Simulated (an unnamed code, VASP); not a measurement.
# One calculation of Au, two programs

```
CELL_PARAMETERS angstrom
0.00000 2.04181 2.04181
2.04181 0.00000 2.04181
2.04181 2.04181 0.00000
ATOMIC_POSITIONS crystal
Au 0.00000 0.00000 0.00000
```

Alike in both runs: functional PBEsol; k mesh 20 × 20 × 20; occupations methfessel-paxton of order 1, width 0.1 eV; no spin polarisation.

The unnamed code relaxed the structure, and its values are those at the end. VASP's run is a single point on that final structure, the one shown.

```csv
,VASP,unnamed code
version,VASP 6.6.1,unnamed code
potentials or method,"VASP PAW PBE potentials, release 64 (Au)","scalar-relativistic, plane waves, PAW"
plane-wave cutoff (eV),500,420
valence electrons in the cell,11,19
```

```tsv
	VASP	unnamed code	unnamed code less VASP
gap on the k mesh at the Fermi level (eV)	none	none	-
pressure (GPa)	-0.3	0.0	+0.29
```

VASP's potentials were made for PBE, not for PBEsol. A gap of «none» marks a metal or a gap that the smearing closes. VASP's potentials hold 11 valence electrons a cell and the unnamed code's 19, so a difference there can come from the potentials and not from the codes.

Spin-orbit coupling is off throughout.

How long it took:

|  | unnamed code | VASP |
| --- | --- | --- |
| wall time | 3.6 s | not given |
| run on | 8 threads | 1 core |
| processor | Arm Neoverse N1 | Intel Xeon Platinum 8375C (Ice Lake) |
| launch command | `dft run input.yaml --threads 8 --pin off --max-ram 24576MiB --backend cpu --events-out ev --progress --plain --runs-dir out` | `mpirun -np 1 vasp_std > vasp.out` |

Each time is that of a single run on a host shared with other jobs, which can slow it. The unnamed code's time covers its whole relaxation, of 4 steps. The unnamed code was a development build.
